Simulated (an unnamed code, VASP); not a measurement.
## One calculation of GaAs, two programs

```
Ga As
1.0
    -0.05654    2.79858    2.79858
     2.79858   -0.05654    2.79858
     2.79858    2.79858   -0.05654
Ga As
1 1
Cartesian
  0.0000 0.0000 0.0000
  4.1555 4.1555 4.1555
```

Change from the starting cell: equal xy, yz and zx shear strains of -2 %, crystal datasets.

Alike in both runs: task electric field gradients; functional PBE; k mesh 11 × 11 × 11; occupations fermi-dirac, width 0.05 eV; no spin polarisation.

|  | VASP | unnamed code |
| --- | --- | --- |
| version | VASP 6.6.1 | unnamed code |
| potentials or method | VASP PAW PBE potentials, release 64 (Ga_d, As), cutoff 400 eV | all-electron PAW with datasets made for the crystal, scalar-relativistic |

```csv
,VASP,unnamed code,unnamed code less VASP
rms of the force components (eV/Å),0.179,0.177,-0.0018
size of Vzz on the site where it differs most (V/Å²),17.5,16.9,-0.54
```

Atom by atom the forces differ by 0.002 eV/Å (rms over components). The unnamed code ran all-electron here, and VASP with PAW potentials.

How long it took:

- unnamed code: 13 s of wall time on 1 thread of an Intel Xeon 6975P-C (Granite Rapids), started by `dft run input.yaml --threads 1 --pin off --max-ram 3072MiB --backend cpu --events-out ev --progress --plain --runs-dir out`.

Each run was timed once on a host shared with other jobs, which can slow it. A time includes anything else that the run computed. The unnamed code was a development build.
